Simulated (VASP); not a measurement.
# MoS2 in VASP: a series of runs

The runs below take MoS2 through single point, relaxation of the atoms, with PBEsol.

Everything below comes from runs of VASP 6.6.1. Logs are shortened: lines on timing, memory, paths and dates and some standing lists are left out, and cuts for length are marked.

## (1) The cell of the first run

The cell holds a slab with vacuum, 3 atoms: a = 3.015 Å, b = 3.015 Å, c = 18.000 Å, α = 90.00°, β = 90.00°, γ = 120.00°.

## (2) Single point, PBEsol

INCAR

```
SYSTEM = MoS2
PREC     = Accurate       ! precision mode
ENCUT    = 400            ! plane-wave cutoff, eV
EDIFF    = 1E-6           ! SCF threshold, eV
ISMEAR   = -1             ! smearing method
SIGMA    = 0.05           ! smearing width, eV
LREAL    = .FALSE.        ! projectors in reciprocal space
LASPH    = .TRUE.         ! aspherical terms in the spheres
NELM     = 120            ! most SCF steps
ALGO     = Normal         ! electronic algorithm
ISIF     = 2              ! what is computed and relaxed
LWAVE    = .FALSE.        ! write WAVECAR
LCHARG   = .FALSE.        ! write CHGCAR
GGA      = PS             ! functional
NBANDS   = 20             ! bands
GGA_COMPAT= .FALSE.      
NELMDL   = -8
```

KPOINTS

```
Automatic mesh
0
G
  9 9 1
  0 0 0
```

POSCAR

```
MoS2
1.0
    3.0149262849      0.0000000000      0.0000000000
   -1.5074631425      2.6110027533      0.0000000000
    0.0000000000      0.0000000000     18.0000000000
Mo S
1 2
Direct
    0.3333330000      0.6666670000      0.5000000000
    0.6666670000      0.3333330000      0.5891500000
    0.6666670000      0.3333330000      0.4108500000
```

Potentials or basis: VASP PAW PBE potentials, release 64 (Mo_sv, S).

Run with:

```console
$ cat potpaw_PBE.64/Mo_sv/POTCAR potpaw_PBE.64/S/POTCAR > POTCAR
$ mpirun -np 1 vasp_std > vasp.out
```

OUTCAR:

```text
SYSTEM = MoS2
   PREC = Accurate
   ENCUT = 400
   EDIFF = 1E-6
   ISMEAR = -1
   LREAL = .FALSE.
   LASPH = .TRUE.
   NELM = 120
   ISIF = 2
   GGA = PS
   NELMDL = -8

 ion  position               nearest neighbor table
   1  0.333  0.667  0.500-   2 2.37   3 2.37   2 2.37   3 2.37   2 2.37   3 2.37
   2  0.667  0.333  0.589-   1 2.37   1 2.37   1 2.37
   3  0.667  0.333  0.411-   1 2.37   1 2.37   1 2.37

  LATTYP: Found a hexagonal cell.
 ALAT       =     3.0149262849
 C/A-ratio  =     5.9702952242

  Lattice vectors:

 A1 = (   3.0149262849,   0.0000000000,   0.0000000000)
 A2 = (  -1.5074631425,   2.6110027533,   0.0000000000)
 A3 = (   0.0000000000,   0.0000000000,  18.0000000000)

Analysis of symmetry for initial positions (statically):
=====================================================================
 Subroutine PRICEL returns:
 Original cell was already a primitive cell.

 Routine SETGRP: Setting up the symmetry group for a
 hexagonal supercell.

 Subroutine GETGRP returns: Found 12 space group operations
 (whereof 12 operations were pure point group operations)
 out of a pool of 24 trial point group operations.

The static configuration has the point symmetry D_3h.

Analysis of symmetry for dynamics (positions and initial velocities):
=====================================================================
 Subroutine PRICEL returns:
 Original cell was already a primitive cell.

 Routine SETGRP: Setting up the symmetry group for a
 hexagonal supercell.

 Subroutine GETGRP returns: Found 12 space group operations
 (whereof 12 operations were pure point group operations)
 out of a pool of 24 trial point group operations.

The dynamic configuration has the point symmetry D_3h.

 Subroutine INISYM returns: Found 12 space group operations
 (whereof 12 operations are pure point group operations),
 and found     1 'primitive' translations

----------------------------------------------------------------------------------------

                                     Primitive cell

  volume of cell :     141.6957

  direct lattice vectors                    reciprocal lattice vectors
     3.014926285  0.000000000  0.000000000     0.331683068  0.191497309  0.000000000
    -1.507463143  2.611002753  0.000000000     0.000000000  0.382994617  0.000000000
     0.000000000  0.000000000 18.000000000     0.000000000  0.000000000  0.055555556

  length of vectors
     3.014926285  3.014926285 18.000000000     0.382994617  0.382994617  0.055555556

  position of ions in fractional coordinates (direct lattice)
     0.333333000  0.666667000  0.500000000
     0.666667000  0.333333000  0.589150000
     0.666667000  0.333333000  0.410850000

  ion indices of the primitive-cell ions
   primitive index   ion index
                 1           1
                 2           2
                 3           3

----------------------------------------------------------------------------------------

 KPOINTS: Automatic mesh

Automatic generation of k-mesh.
 Grid dimensions read from file:
 generate k-points for:    9    9    1

 Generating k-lattice:

  Cartesian coordinates                     Fractional coordinates (reciprocal lattice)
     0.036853674  0.021277479  0.000000000     0.111111111  0.000000000  0.000000000
     0.000000000  0.042554957  0.000000000     0.000000000  0.111111111  0.000000000
     0.000000000  0.000000000  0.055555556     0.000000000  0.000000000  1.000000000

  Length of vectors
     0.042554957  0.042554957  0.055555556

  Shift w.r.t. Gamma in fractional coordinates (k-lattice)
     0.000000000  0.000000000  0.000000000

 Subroutine IBZKPT returns following result:
 ===========================================

 Found     12 irreducible k-points:

 Following reciprocal coordinates:
            Coordinates               Weight
  0.000000  0.000000  0.000000      1.000000
  0.111111  0.000000  0.000000      6.000000
  0.222222  0.000000  0.000000      6.000000
  0.333333  0.000000  0.000000      6.000000
  0.444444  0.000000  0.000000      6.000000
  0.111111  0.111111  0.000000      6.000000
  0.222222  0.111111  0.000000     12.000000
  0.333333  0.111111  0.000000     12.000000
  0.444444  0.111111  0.000000      6.000000
  0.222222  0.222222  0.000000      6.000000
  0.333333  0.222222  0.000000     12.000000
  0.333333  0.333333  0.000000      2.000000
   k-points           NKPTS =     12   k-points in BZ     NKDIM =     12   number of bands    NBANDS=     20
   number of dos      NEDOS =    301   number of ions     NIONS =      3
   total plane-waves  NPLWV =  48000
   dimension x,y,z NGX =    20 NGY =   20 NGZ =  120
   dimension x,y,z NGXF=    40 NGYF=   40 NGZF=  240
   ions per type =               1   2
   NGX,Y,Z   is equivalent  to a cutoff of  11.03, 11.03, 11.08 a.u.
   NGXF,Y,Z  is equivalent  to a cutoff of  22.06, 22.06, 22.17 a.u.
 SYSTEM =  MoS2
   PREC   = accura    normal or accurate (medium, high low for compatibility)
   ISTART =      0    job   : 0-new  1-cont  2-samecut
   ICHARG =      2    charge: 1-file 2-atom 10-const
   ISPIN  =      1    spin polarized calculation?
   LNONCOLLINEAR =      F non collinear calculations
   LSORBIT =      F    spin-orbit coupling
   LASPH  =      T    aspherical Exc in radial PAW
   ENCUT  =  400.0 eV  29.40 Ry    5.42 a.u.   4.92  4.92 29.35*2*pi/ulx,y,z
   NELM   =    120;   NELMIN=  2; NELMDL= -8     # of ELM steps
   EDIFF  = 0.1E-05   stopping-criterion for ELM
   LREAL  =      F    real-space projection
   EDIFFG = 0.1E-04   stopping-criterion for IOM
   NSW    =      0    number of steps for IOM
   IBRION =     -1    ionic relax: 0-MD 1-quasi-New 2-CG
   NFREE  =      0    steps in history (QN), initial steepest desc. (CG)
   ISIF   =      2    stress and relaxation
   ISYM   =      2    0-nonsym 1-usesym 2-fastsym
   POTIM  = 0.5000    time-step for ionic-motion
   TEBEG  =    0.0;   TEEND  =   0.0 temperature during run
   PSTRESS=    0.0 pullay stress
   NELECT =      26.0000    total number of electrons
   NUPDOWN=      -1.0000    fix difference up-down
   EMIN   =  10.00;   EMAX   =-10.00  energy-range for DOS
   EFERMI =   0.00;   METHOD = LEGACY
   ISMEAR =    -1;   SIGMA  =   0.05  broadening in eV -4-tet -1-fermi 0-gaus
   EFERMI_NEDOS =   21; number of points for ismear=-14 and -15
   IALGO  =     38    algorithm
   IMIX   =      4    mixing-type and parameters
     AMIX     =   0.40;   BMIX     =  1.00
     AMIX_MAG =   1.60;   BMIX_MAG =  1.00
  volume/ion in A,a.u.               =      47.23       318.74
  Fermi-wavevector in a.u.,A,eV,Ry     =   0.930280  1.757975 11.774771  0.865421
  Thomas-Fermi vector in A             =   2.056652
   LORBIT       =      0    0 simple, 1 ext, 2 COOP (PROOUT), +10 PAW based schemes
   GGA     = PS    functional components
   LHFCALC =     F    Hartree Fock is set to
   AEXX    =    0.0000 exact exchange contribution
   IVDW    =     0    specifies the selected vdW correction
   LEPSILON=     F    determine dielectric tensor
   LRPA    =     F    only Hartree local field effects (RPA)
 non-spin polarized calculation
  energy-cutoff  :      400.00
  volume of cell :      141.70
 maximum number of plane-waves:      2631
 NGX is ok and might be reduce to    20
   NGX =  9   NGY =  9   NGZ = 59

 number of electron      25.9999999 magnetization

 Free energy of the ion-electron system (eV)
  ---------------------------------------------------
  ext. energy  EPLUGINS =         0.00000000
  ---------------------------------------------------
  free energy    TOTEN  =       -23.26011722 eV

  energy without entropy =      -23.26011722  energy(sigma->0) =      -23.26011722

 E-fermi :  -0.1813     XC(G=0):  -4.4919

 val. band max:       -1.0301223843   @ k =   0.3333   0.3333   0.0000
 cond. band min:       0.7562196736   @ k =   0.2222   0.1111   0.0000
 fundamental gap:      1.7863420579
 Fermi energy:        -0.1812971158

 k-point     1 :       0.0000    0.0000    0.0000
  band No.  band energies     occupation
      1     -61.6418      2.00000
      2     -35.9518      2.00000
      3     -35.4952      2.00000
      4     -35.4952      2.00000
      5     -15.6799      2.00000
      6     -14.3839      2.00000
[... 12 lines left out ...]
     19       4.5041      0.00000
     20       5.4237      0.00000

 k-point     2 :       0.1111    0.0000    0.0000
  band No.  band energies     occupation
      1     -61.6329      2.00000
      2     -35.9365      2.00000
      3     -35.5725      2.00000
      4     -35.5125      2.00000
      5     -15.4542      2.00000
      6     -14.2790      2.00000
[... 12 lines left out ...]
     19       4.7782      0.00000
     20       5.7173      0.00000

 k-point     3 :       0.2222    0.0000    0.0000
  band No.  band energies     occupation
      1     -61.6104      2.00000
      2     -35.8970      2.00000
      3     -35.7648      2.00000
      4     -35.5561      2.00000
      5     -14.8319      2.00000
      6     -13.9909      2.00000
[... 12 lines left out ...]
     19       5.5443      0.00000
     20       6.4446      0.00000

 k-point     4 :       0.3333    0.0000    0.0000
  band No.  band energies     occupation
      1     -61.5847      2.00000
      2     -35.9772      2.00000
      3     -35.8516      2.00000
      4     -35.6051      2.00000
      5     -13.9875      2.00000
      6     -13.6119      2.00000
[... 12 lines left out ...]
     19       6.3940      0.00000
     20       7.0560      0.00000

 k-point     5 :       0.4444    0.0000    0.0000
  band No.  band energies     occupation
      1     -61.5678      2.00000
      2     -36.1130      2.00000
      3     -35.8219      2.00000
      4     -35.6367      2.00000
      5     -13.3219      2.00000
      6     -13.2918      2.00000
[... 12 lines left out ...]
     19       6.6642      0.00000
     20       7.2260      0.00000

 k-point     6 :       0.1111    0.1111    0.0000
  band No.  band energies     occupation
      1     -61.6173      2.00000
      2     -35.9089      2.00000
      3     -35.7004      2.00000
      4     -35.5499      2.00000
      5     -15.0294      2.00000
      6     -14.0814      2.00000
[... 12 lines left out ...]
     19       5.3114      0.00000
     20       6.2382      0.00000

 k-point     7 :       0.2222    0.1111    0.0000
  band No.  band energies     occupation
      1     -61.5931      2.00000
      2     -35.8864      2.00000
      3     -35.8665      2.00000
      4     -35.6123      2.00000
      5     -14.2879      2.00000
      6     -13.7398      2.00000
[... 12 lines left out ...]
     19       6.2529      0.00000
     20       7.1809      0.00000

 k-point     8 :       0.3333    0.1111    0.0000
  band No.  band energies     occupation
      1     -61.5718      2.00000
      2     -36.0457      2.00000
      3     -35.8289      2.00000
      4     -35.6674      2.00000
      5     -13.4844      2.00000
      6     -13.3836      2.00000
[... 12 lines left out ...]
     19       7.1105      0.00000
     20       7.2554      0.00000

 k-point     9 :       0.4444    0.1111    0.0000
  band No.  band energies     occupation
      1     -61.5633      2.00000
      2     -36.1078      2.00000
      3     -35.8141      2.00000
      4     -35.6892      2.00000
      5     -13.2221      2.00000
      6     -13.0983      2.00000
[... 12 lines left out ...]
     19       7.8341      0.00000
     20       8.0820      0.00000

 k-point    10 :       0.2222    0.2222    0.0000
  band No.  band energies     occupation
      1     -61.5733      2.00000
      2     -35.9881      2.00000
      3     -35.8317      2.00000
      4     -35.7119      2.00000
      5     -13.5635      2.00000
      6     -13.4021      2.00000
[... 12 lines left out ...]
     19       7.2969      0.00000
     20       7.3692      0.00000

 k-point    11 :       0.3333    0.2222    0.0000
  band No.  band energies     occupation
      1     -61.5604      2.00000
      2     -36.0368      2.00000
      3     -35.8090      2.00000
      4     -35.7942      2.00000
      5     -13.1366      2.00000
      6     -12.9958      2.00000
[... 12 lines left out ...]
     19       7.7428      0.00000
     20       8.2156      0.00000

 k-point    12 :       0.3333    0.3333    0.0000
  band No.  band energies     occupation
      1     -61.5559      2.00000
      2     -35.9700      2.00000
      3     -35.9082      2.00000
      4     -35.8011      2.00000
      5     -13.0222      2.00000
      6     -12.7914      2.00000
[... 12 lines left out ...]
     19       6.6904      0.00000
     20       8.6672      0.00000

------------------------ aborting loop because EDIFF is reached ----------------------------------------

  FORCE on cell =-STRESS in cart. coord.  units (eV):
  Direction    XX          YY          ZZ          XY          YZ          ZX
  --------------------------------------------------------------------------------------
  -------------------------------------------------------------------------------------
  Total        3.9424247      3.9424247     -0.1104282     -0.0000000     -0.0000000     -0.0000000
  in kB       44.5776789     44.5776789     -1.2486306     -0.0000000     -0.0000000     -0.0000000
  external PRESSURE =      29.3022424 kB  Pullay stress =       0.0000000 kB

 VOLUME and BASIS-vectors are now :
 -----------------------------------------------------------------------------
  energy-cutoff  :      400.00
  volume of cell :      141.70
      direct lattice vectors                 reciprocal lattice vectors
     3.014926285  0.000000000  0.000000000     0.331683068  0.191497309  0.000000000
    -1.507463143  2.611002753  0.000000000     0.000000000  0.382994617  0.000000000
     0.000000000  0.000000000 18.000000000     0.000000000  0.000000000  0.055555556

 POSITION                                       TOTAL-FORCE (eV/Angst)
 -----------------------------------------------------------------------------------
     -0.00000      1.74067      9.00000        -0.000000      0.000000      0.000000
      1.50746      0.87033     10.60470         0.000000     -0.000000      0.001435
      1.50746      0.87033      7.39530         0.000000      0.000000     -0.001435
 -----------------------------------------------------------------------------------
    total drift:                                0.001197     -0.000691      0.000000

  FREE ENERGIE OF THE ION-ELECTRON SYSTEM (eV)
  ---------------------------------------------------
  free  energy   TOTEN  =       -23.2601172221 eV

  energy  without entropy=      -23.2601172180  energy(sigma->0) =      -23.26011722
```

Wall time 31 s (1 thread of Intel Xeon (Emerald Rapids), shared host); peak memory 0.21 GiB.

What came out:

- Free energy: -23.2601 eV
- Band gap on the k mesh: 1.79 eV (least direct gap 2.35 eV)

Caveat: there is no dipole correction, which matters where the two faces differ; the PAW data sets were made with another functional, which shifts forces and pressure a little.

[end of part 1 of 2]
